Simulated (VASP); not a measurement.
A run of VASP 6.6.1:

Contents of INCAR:

```
SYSTEM = BaTiO3
PREC = Accurate
ENCUT = 600
EDIFF = 1E-6
ISMEAR = 0
SIGMA = 0.02
LREAL = .False.
LASPH = .True.
NELM = 120
ALGO = Normal
ISIF = 2
LWAVE = .False.
LCHARG = .False.
GGA = PE
NBANDS = 28
GGA_COMPAT = .False.
```

Contents of KPOINTS:

```
regular mesh
0
Gamma
  8 8 8
  0 0 0
```

Contents of POSCAR:

```
BaTiO3
1.0
    4.0193930437      0.0000000000      0.0000000000
    0.0000000000      4.0193930437      0.0000000000
    0.0000000000      0.0000000000      4.0193930437
Ba Ti O
1 1 3
Direct
    0.5000000000      0.5000000000      0.5000000000
    0.0000000000      0.0000000000      0.0000000000
    0.5000000000      0.0000000000      0.0000000000
    0.0000000000      0.5000000000      0.0000000000
    0.0000000000      0.0000000000      0.5000000000
```

Potentials or basis: VASP PAW PBE potentials, release 64 (Ba_sv, Ti_sv, O).

Command:

```console
$ cat potpaw_PBE.64/Ba_sv/POTCAR potpaw_PBE.64/Ti_sv/POTCAR potpaw_PBE.64/O/POTCAR > POTCAR
$ mpirun -np 1 vasp_std > vasp.out
```

Hardware: 1 thread of Intel Xeon 8481C, with other jobs on the host.

**Question.** Estimate the wall time of this run.

**Answer.** Wall time 48 s on 1 thread of Intel Xeon 8481C (shared host), peak memory 0.23 GiB. Counts: scf iterations 15, k points 35.
